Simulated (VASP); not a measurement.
# Ca2Al2O3 in VASP: further runs

Ca2Al2O3 is run at these levels: PBE; tasks: relaxation of cell and atoms, single point.

Everything below comes from runs of VASP 6.6.1. Logs are shortened: lines on timing, memory, paths and dates and some standing lists are left out, and cuts for length are marked.

## 1. The cell of the first run

It takes space group R32 (No. 155, trigonal). Conventional cell: a = 5.388 Å, b = 5.388 Å, c = 12.578 Å, α = 90.00°, β = 90.00°, γ = 120.00°. Ca (site symmetry 32) has 6 O at 2.62 Å and 8 Al at 3.05 to 3.31 Å within 3.5 Å. Within 3.3 Å of Ca (site symmetry 32) lie 6 O at 2.45 to 2.94 Å and 8 Al at 3.24 to 3.25 Å. Al (site symmetry 3) has 3 O at 1.84 Å within 2.4 Å. O (site symmetry 2) has 2 Al at 1.84 Å and 1 Ca at 2.45 Å within 2.5 Å.

## 2. Relaxation of cell and atoms, PBE

INCAR reads:

```
  PREC = Accurate
  ENCUT = 600
  EDIFF = 1E-7
  ISMEAR = 0
  SIGMA = 0.1
  LREAL = False
  LASPH = True
  NELM = 80
  ALGO = Normal
  ISIF = 3
  LWAVE = False
  LCHARG = False
  GGA = PE
  IBRION = 2
  NSW = 100
  EDIFFG = -0.01
```

KPOINTS reads:

```
Automatic mesh
0
Gamma
  6 6 6
```

POSCAR reads:

```
Ca2Al2O3
1.0
    2.6940625560      1.5554177419      4.1927327998
   -2.6940625560      1.5554177419      4.1927327998
    0.0000000000     -3.1108354839      4.1927327998
Ca Al O
2 2 3
Direct
    0.0000000000      0.0000000000      0.0000000000
    0.5000000000      0.5000000000      0.5000000000
    0.7576507455      0.7576507455      0.7576507455
    0.2423492545      0.2423492545      0.2423492545
    0.5000000000      0.9540105046      0.0459894954
    0.9540105046      0.0459894954      0.5000000000
    0.0459894954      0.5000000000      0.9540105046
```

Potentials or basis: VASP PAW PBE potentials, release 64 (Ca_sv, Al, O).

On the command line:

```
cat potpaw_PBE.64/Ca_sv/POTCAR potpaw_PBE.64/Al/POTCAR potpaw_PBE.64/O/POTCAR > POTCAR
mpirun -np 1 vasp_std > vasp.out
```

OUTCAR:

```text
PREC = Accurate
   ENCUT = 600
   EDIFF = 1E-7
   ISMEAR = 0
   LREAL = False
   LASPH = True
   NELM = 80
   ISIF = 3
   GGA = PE
   IBRION = 2
   NSW = 100
   EDIFFG = -0.01

 ion  position               nearest neighbor table
   1  0.000  0.000  0.000-   3 3.05   4 3.05
   2  0.500  0.500  0.500-   6 2.45   5 2.45   7 2.45   4 3.24   3 3.24   4 3.25   4 3.25   3 3.25
                             3 3.25   4 3.25   3 3.25
   3  0.758  0.758  0.758-   7 1.84   6 1.84   5 1.84   1 3.05   2 3.24   2 3.25   2 3.25   2 3.25

   4  0.242  0.242  0.242-   5 1.84   6 1.84   7 1.84   1 3.05   2 3.24   2 3.25   2 3.25   2 3.25

   5  0.500  0.954  0.046-   4 1.84   3 1.84   2 2.45
   6  0.954  0.046  0.500-   3 1.84   4 1.84   2 2.45
   7  0.046  0.500  0.954-   3 1.84   4 1.84   2 2.45

  LATTYP: Found a trigonal (rhomboedric) cell.
 ALAT       =     5.2207571997
 COS(alpha) =     0.4674279687

  Lattice vectors:

 A1 = (   2.6940625560,   1.5554177419,   4.1927327998)
 A2 = (  -2.6940625560,   1.5554177419,   4.1927327998)
 A3 = (   0.0000000000,  -3.1108354839,   4.1927327998)

Analysis of symmetry for initial positions (statically):
=====================================================================
 Subroutine PRICEL returns:
 Original cell was already a primitive cell.

 Routine SETGRP: Setting up the symmetry group for a
 trigonal (rhombohedral) supercell.

 Subroutine GETGRP returns: Found  6 space group operations
 (whereof  6 operations were pure point group operations)
 out of a pool of 12 trial point group operations.

The static configuration has the point symmetry D_3 .

Analysis of symmetry for dynamics (positions and initial velocities):
=====================================================================
 Subroutine PRICEL returns:
 Original cell was already a primitive cell.

 Routine SETGRP: Setting up the symmetry group for a
 trigonal (rhombohedral) supercell.

 Subroutine GETGRP returns: Found  6 space group operations
 (whereof  6 operations were pure point group operations)
 out of a pool of 12 trial point group operations.

The dynamic configuration has the point symmetry D_3 .

 Subroutine INISYM returns: Found  6 space group operations
 (whereof  6 operations are pure point group operations),
 and found     1 'primitive' translations

[... 107 lines left out ...]
   NSW    =    100    number of steps for IOM
   IBRION =      2    ionic relax: 0-MD 1-quasi-New 2-CG
   NFREE  =      1    steps in history (QN), initial steepest desc. (CG)
   ISIF   =      3    stress and relaxation
   ISYM   =      2    0-nonsym 1-usesym 2-fastsym
   POTIM  = 0.5000    time-step for ionic-motion
   TEBEG  =    0.0;   TEEND  =   0.0 temperature during run
   PSTRESS=    0.0 pullay stress
   NELECT =      44.0000    total number of electrons
   NUPDOWN=      -1.0000    fix difference up-down
   EMIN   =  10.00;   EMAX   =-10.00  energy-range for DOS
   EFERMI =   0.00;   METHOD = LEGACY
   ISMEAR =     0;   SIGMA  =   0.10  broadening in eV -4-tet -1-fermi 0-gaus
   EFERMI_NEDOS =   21; number of points for ismear=-14 and -15
   IALGO  =     38    algorithm
   IMIX   =      4    mixing-type and parameters
     AMIX     =   0.40;   BMIX     =  1.00
     AMIX_MAG =   1.60;   BMIX_MAG =  1.00
  volume/ion in A,a.u.               =      15.06       101.63
  Fermi-wavevector in a.u.,A,eV,Ry     =   1.223464  2.312012 20.366087  1.496865
  Thomas-Fermi vector in A             =   2.358574
   LORBIT       =      0    0 simple, 1 ext, 2 COOP (PROOUT), +10 PAW based schemes
   GGA     = PE    functional components
   LHFCALC =     F    Hartree Fock is set to
   AEXX    =    0.0000 exact exchange contribution
   IVDW    =     0    specifies the selected vdW correction
   LEPSILON=     F    determine dielectric tensor
   LRPA    =     F    only Hartree local field effects (RPA)
 conjugate gradient relaxation of ions
 non-spin polarized calculation
 Gauss-broadening in eV      SIGMA  =   0.10
  energy-cutoff  :      600.00
  volume of cell :      105.42
 maximum number of plane-waves:      3560
 NGX is ok and might be reduce to    42

 number of electron      44.0000000 magnetization

 Free energy of the ion-electron system (eV)
  ---------------------------------------------------
  ext. energy  EPLUGINS =         0.00000000
  ---------------------------------------------------
  free energy    TOTEN  =       -42.22138590 eV

  energy without entropy =      -42.21940317  energy(sigma->0) =      -42.22039454

 E-fermi :   5.6838     XC(G=0):  -9.9656

 val. band max:        5.6270293122   @ k =   0.1667   0.1667   0.1667
 cond. band min:       5.7476196253   @ k =   0.1667  -0.0000  -0.0000
 fundamental gap:      0.1205903132
 Fermi energy:         5.6837801355

 k-point     1 :       0.0000    0.0000    0.0000
  band No.  band energies     occupation
      1     -35.8690      2.00000
      2     -35.4654      2.00000
      3     -16.9251      2.00000
      4     -16.9225      2.00000
      5     -16.9225      2.00000
      6     -16.5882      2.00000
[... 685 lines left out ...]
     25       8.1982      0.00000
     26       8.9492      0.00000

 [... further k-points ...]

------------------------ aborting loop because EDIFF is reached ----------------------------------------

  FORCE on cell =-STRESS in cart. coord.  units (eV):
  Direction    XX          YY          ZZ          XY          YZ          ZX
  --------------------------------------------------------------------------------------
  -------------------------------------------------------------------------------------
  Total        0.0020746      0.0020746      0.0121500      0.0000000     -0.0000000     -0.0000000
  in kB        0.0315309      0.0315309      0.1846648      0.0000000     -0.0000000     -0.0000000
  external PRESSURE =       0.0825755 kB  Pullay stress =       0.0000000 kB

 VOLUME and BASIS-vectors are now :
 -----------------------------------------------------------------------------
  energy-cutoff  :      600.00
  volume of cell :      105.42
      direct lattice vectors                 reciprocal lattice vectors
     2.694062556  1.555417742  4.192732800     0.185593315  0.107152350  0.079502642
    -2.694062556  1.555417742  4.192732800    -0.185593315  0.107152350  0.079502642
     0.000000000 -3.110835484  4.192732800     0.000000000 -0.214304700  0.079502642

 POSITION                                       TOTAL-FORCE (eV/Angst)
 -----------------------------------------------------------------------------------
      0.00000      0.00000      0.00000         0.000000      0.000000      0.000000
      0.00000     -0.00000      6.28910        -0.000000      0.000000      0.000000
      0.00000     -0.00000      9.52988         0.000000      0.000000     -0.008559
      0.00000     -0.00000      3.04832         0.000000     -0.000000      0.008559
     -1.22313      2.11853      6.28910        -0.004223      0.007314      0.000000
      2.44627     -0.00000      6.28910         0.008446      0.000000      0.000000
     -1.22313     -2.11853      6.28910        -0.004223     -0.007314      0.000000
 -----------------------------------------------------------------------------------
    total drift:                                0.000000      0.000000      0.000000

  FREE ENERGIE OF THE ION-ELECTRON SYSTEM (eV)
  ---------------------------------------------------
  free  energy   TOTEN  =       -42.2213859027 eV

  energy  without entropy=      -42.2194031729  energy(sigma->0) =      -42.22039454

 reached required accuracy - stopping structural energy minimisation
```

CONTCAR:

```text
Ca2Al2O3
   1.00000000000000
     2.6940625560000000    1.5554177418999999    4.1927327997999999
    -2.6940625560000000    1.5554177418999999    4.1927327997999999
     0.0000000000000000   -3.1108354838999999    4.1927327997999999
  Ca              Al              O
     2     2     3
Direct
     0.0000000000000000    0.0000000000000000    0.0000000000000000
     0.5000000000000000    0.5000000000000000    0.5000000000000000
     0.7576507455000012    0.7576507455000012    0.7576507455000012
     0.2423492544999988    0.2423492544999988    0.2423492544999988
     0.5000000000000000    0.9540105045999994    0.0459894954000006
     0.9540105045999994    0.0459894954000006    0.5000000000000000
     0.0459894954000006    0.5000000000000000    0.9540105045999994

  0.00000000E+00  0.00000000E+00  0.00000000E+00
  0.00000000E+00  0.00000000E+00  0.00000000E+00
  0.00000000E+00  0.00000000E+00  0.00000000E+00
  0.00000000E+00  0.00000000E+00  0.00000000E+00
  0.00000000E+00  0.00000000E+00  0.00000000E+00
  0.00000000E+00  0.00000000E+00  0.00000000E+00
  0.00000000E+00  0.00000000E+00  0.00000000E+00
```

Wall time 2.2 min (1 thread of AMD EPYC 9R14 (Zen 4), shared host); peak memory 0.29 GiB.

What came out:

```
Free energy                  : -42.2214 eV
Pressure after relaxing      : 0.0 GPa
Largest force after relaxing : 0.009 eV/Å
Band gap on the k mesh       : zero (bands 22 and 23 overlap by 0.45 eV)
```

Forces in eV/Å, atoms in the order of the input:
```
Ca   0.000  0.000  0.000
Ca   0.000  0.000  0.000
Al   0.000  0.000 -0.009
Al   0.000  0.000  0.009
O   -0.004  0.007  0.000
O    0.008  0.000  0.000
O   -0.004 -0.007  0.000
```

Final structure:
```yaml
crystal:
  lattice:
    - [2.69406, 1.55542, 4.19273]
    - [-2.69406, 1.55542, 4.19273]
    - [0.00000, -3.11084, 4.19273]
  atoms:
    - { symbol: Ca, position: [0.00000, 0.00000, 0.00000] }
    - { symbol: Ca, position: [0.50000, 0.50000, 0.50000] }
    - { symbol: Al, position: [0.75765, 0.75765, 0.75765] }
    - { symbol: Al, position: [0.24235, 0.24235, 0.24235] }
    - { symbol: O, position: [0.50000, 0.95401, 0.04599] }
    - { symbol: O, position: [0.95401, 0.04599, 0.50000] }
    - { symbol: O, position: [0.04599, 0.50000, 0.95401] }
```

Caveat: the relaxation stopped at its first step, so nothing moved.

## 3. Single point, PBE

INCAR reads:

```
ALGO = Normal
EDIFF = 1E-7
ENCUT = 520
GGA = PE
ISIF = 2
ISMEAR = 0
LASPH = True
LCHARG = False
LREAL = False
LWAVE = False
NBANDS = 31
NELM = 100
PREC = Accurate
SIGMA = 0.2
```

KPOINTS reads:

```
k-points
0
Gamma
  6 6 6
```

POSCAR reads:

```
Ca2Al2O3
1.0
    2.6912359016      1.5544022228      4.1904402815
   -2.6964521454      1.5546212106      4.1941875421
   -0.0024098407     -3.1121468275      4.1935678761
Ca Al O
2 2 3
Direct
   -0.0000962108      0.0000412052      0.0000502239
    0.4999335011      0.5000357092      0.5000271360
    0.7573937875      0.7577449439      0.7576580513
    0.2425241569      0.2423578951      0.2423128941
    0.5002048989      0.9540473469      0.0460353565
   -0.0459633869      0.0459789454      0.5000127779
    1.0460032534      0.4997939543     -0.0460964397
```

Potentials or basis: VASP PAW PBE potentials, release 64 (Ca_sv, Al, O).

On the command line:

```
cat potpaw_PBE.64/Ca_sv/POTCAR potpaw_PBE.64/Al/POTCAR potpaw_PBE.64/O/POTCAR > POTCAR
mpirun -np 1 vasp_std > vasp.out
```

OUTCAR:

```text
EDIFF = 1E-7
   ENCUT = 520
   GGA = PE
   ISIF = 2
   ISMEAR = 0
   LASPH = True
   LREAL = False
   NELM = 100
   PREC = Accurate

 ion  position               nearest neighbor table
   1  1.000  0.000  0.000-   3 3.05   4 3.05
   2  0.500  0.500  0.500-   7 2.45   5 2.45   6 2.45   3 3.24   4 3.24   3 3.25   4 3.25   4 3.25
                             3 3.25   4 3.25   3 3.25
   3  0.757  0.758  0.758-   7 1.84   6 1.84   5 1.84   1 3.05   2 3.24   2 3.25   2 3.25   2 3.25

   4  0.243  0.242  0.242-   7 1.84   6 1.84   5 1.84   1 3.05   2 3.24   2 3.25   2 3.25   2 3.25

   5  0.500  0.954  0.046-   4 1.84   3 1.84   2 2.45
   6  0.954  0.046  0.500-   4 1.84   3 1.84   2 2.45
   7  0.046  0.500  0.954-   3 1.84   4 1.84   2 2.45

  LATTYP: Found a triclinic cell.
 ALAT       =     9.3324783658
 B/A-ratio  =     0.5773986993
 C/A-ratio  =     0.8043926553
 COS(alpha) =     0.0000273731
 COS(beta)  =     0.4147424920
 COS(gamma) =     0.8660461423

  Lattice vectors:

[... 188 lines left out ...]
 E-fermi :   5.6555     XC(G=0):  -9.9660

 val. band max:        5.6255109708   @ k =   0.1667   0.1667   0.1667
 cond. band min:       5.7457562496   @ k =   0.0000  -0.0000   0.1667
 fundamental gap:      0.1202452788
 Fermi energy:         5.6555026746

 k-point     1 :       0.0000    0.0000    0.0000
  band No.  band energies     occupation
      1     -35.8665      2.00000
      2     -35.4634      2.00000
      3     -16.9222      2.00000
      4     -16.9202      2.00000
      5     -16.9196      2.00000
      6     -16.5858      2.00000
[... 805 lines left out ...]
     30      10.1273      0.00000
     31      10.4387      0.00000

 [... further k-points ...]

------------------------ aborting loop because EDIFF is reached ----------------------------------------

  FORCE on cell =-STRESS in cart. coord.  units (eV):
  Direction    XX          YY          ZZ          XY          YZ          ZX
  --------------------------------------------------------------------------------------
  -------------------------------------------------------------------------------------
  Total        0.0557231      0.0457979      0.0507616      0.0058374      0.0122149      0.0370148
  in kB        0.8469168      0.6960662      0.7715089      0.0887209      0.1856503      0.5625760
  external PRESSURE =       0.7714973 kB  Pullay stress =       0.0000000 kB

 VOLUME and BASIS-vectors are now :
 -----------------------------------------------------------------------------
  energy-cutoff  :      520.00
  volume of cell :      105.42
      direct lattice vectors                 reciprocal lattice vectors
     2.691235902  1.554402223  4.190440281     0.185668120  0.107172333  0.079641841
    -2.696452145  1.554621211  4.194187542    -0.185548779  0.107156500  0.079416771
    -0.002409841 -3.112146828  4.193567876     0.000046550 -0.214264737  0.079449481

 POSITION                                       TOTAL-FORCE (eV/Angst)
 -----------------------------------------------------------------------------------
      2.69087      1.55416      4.19042         0.000155      0.001074     -0.000014
     -0.00409     -0.00169      6.28908        -0.000345      0.000600      0.000095
     -0.00672     -0.00264      9.52923        -0.000665     -0.000184      0.003604
     -0.00140     -0.00036      3.04893         0.000726     -0.000104     -0.003062
     -1.22648      2.11743      6.29058        -0.005998      0.009028     -0.000812
      2.44235     -0.00168      6.28752         0.011948     -0.000625      0.000823
     -1.22616     -2.12019      6.28926        -0.005820     -0.009790     -0.000634
 -----------------------------------------------------------------------------------
    total drift:                               -0.000027      0.000012      0.000001

  FREE ENERGIE OF THE ION-ELECTRON SYSTEM (eV)
  ---------------------------------------------------
  free  energy   TOTEN  =       -42.2157441862 eV

  energy  without entropy=      -42.2076235704  energy(sigma->0) =      -42.21168388
```

OSZICAR:

```text
N       E                     dE             d eps       ncg     rms          rms(c)
DAV:   1     0.385193885397E+03    0.38519E+03   -0.21816E+04  6944   0.136E+03
DAV:   2    -0.174651937665E+02   -0.40266E+03   -0.39187E+03  8556   0.363E+02
DAV:   3    -0.464473382561E+02   -0.28982E+02   -0.28823E+02 10230   0.974E+01
DAV:   4    -0.474017182868E+02   -0.95438E+00   -0.95041E+00 11097   0.154E+01
DAV:   5    -0.474292719896E+02   -0.27554E-01   -0.27551E-01  9829   0.204E+00    0.144E+01
DAV:   6    -0.421493032800E+02    0.52800E+01   -0.26780E+01  8700   0.281E+01    0.551E+00
DAV:   7    -0.422500383263E+02   -0.10074E+00   -0.22405E+00  9434   0.808E+00    0.310E+00
DAV:   8    -0.422358011188E+02    0.14237E-01   -0.45580E-01  9113   0.386E+00    0.972E-01
DAV:   9    -0.422150736147E+02    0.20728E-01   -0.16295E-01  9171   0.214E+00    0.231E-01
DAV:  10    -0.422155471574E+02   -0.47354E-03   -0.14597E-02  9387   0.677E-01    0.789E-02
DAV:  11    -0.422157448184E+02   -0.19766E-03   -0.96887E-04 10120   0.166E-01    0.441E-02
DAV:  12    -0.422157486281E+02   -0.38097E-05   -0.80234E-05  9894   0.677E-02    0.198E-02
DAV:  13    -0.422157446332E+02    0.39949E-05   -0.27110E-05  9190   0.280E-02    0.397E-03
DAV:  14    -0.422157442528E+02    0.38044E-06   -0.19448E-06 10050   0.103E-02    0.321E-03
DAV:  15    -0.422157442217E+02    0.31073E-07   -0.11474E-06  7567   0.609E-03    0.735E-04
DAV:  16    -0.422157441862E+02    0.35493E-07   -0.88008E-08  6168   0.169E-03
   1 F= -.42215744E+02 E0= -.42211684E+02  d E =-.812062E-02
```

stdout:

```text
POSCAR found type information on POSCAR CaAlO
 POSCAR found :  3 types and       7 ions
 scaLAPACK will be used
 LDA part: xc-table for (Slater+PW92), standard interpolation
 POSCAR, INCAR and KPOINTS ok, starting setup
 FFT: planning ... GRIDC
 FFT: planning ... GRID_SOFT
 FFT: planning ... GRID
 WAVECAR not read
 entering main loop
```

Wall time 2.8 min (1 thread of Intel Xeon 6975P-C (Granite Rapids), shared host); peak memory 0.46 GiB.

Results:

| Item | Value |
| --- | --- |
| Free energy | -42.2157 eV |
| Pressure | 0.1 GPa |
| Largest force | 0.012 eV/Å |
| Band gap on the k mesh | zero (bands 22 and 23 overlap by 0.44 eV) |

Forces in eV/Å, atoms in the order of the input:
```
Ca   0.000  0.001  0.000
Ca   0.000  0.001  0.000
Al  -0.001  0.000  0.004
Al   0.001  0.000 -0.003
O   -0.006  0.009 -0.001
O    0.012 -0.001  0.001
O   -0.006 -0.010 -0.001
```

Stress tensor (GPa, compression positive):
```
0.08 0.01 0.06
0.01 0.07 0.02
0.06 0.02 0.08
```

Levels at points of the mesh, in eV from the Fermi level:
```
           k point  band 20  band 21  band 22  band 23  band 24  band 25
(0.00, 0.00, 0.00)    -3.56    -3.56    -0.16    -0.16     1.62     2.91
(0.50, 0.00, 0.00)    -3.58    -2.15    -2.01     1.08     2.28     2.77
(0.00, 0.50, 0.00)    -3.58    -2.16    -2.01     1.08     2.28     2.76
(0.50, 0.50, 0.00)    -3.65    -1.53    -1.00     1.26     1.67     2.20
(0.00, 0.00, 0.50)    -3.58    -2.16    -2.01     1.07     2.28     2.76
(0.50, 0.00, 0.50)    -3.65    -1.53    -1.00     1.26     1.67     2.20
(0.00, 0.50, 0.50)    -3.65    -1.54    -1.00     1.26     1.67     2.19
(0.50, 0.50, 0.50)    -3.58    -1.36    -0.10     1.65     1.65     2.49
```

The gap in the log of VASP goes by the Fermi energy; the results here count the filled bands.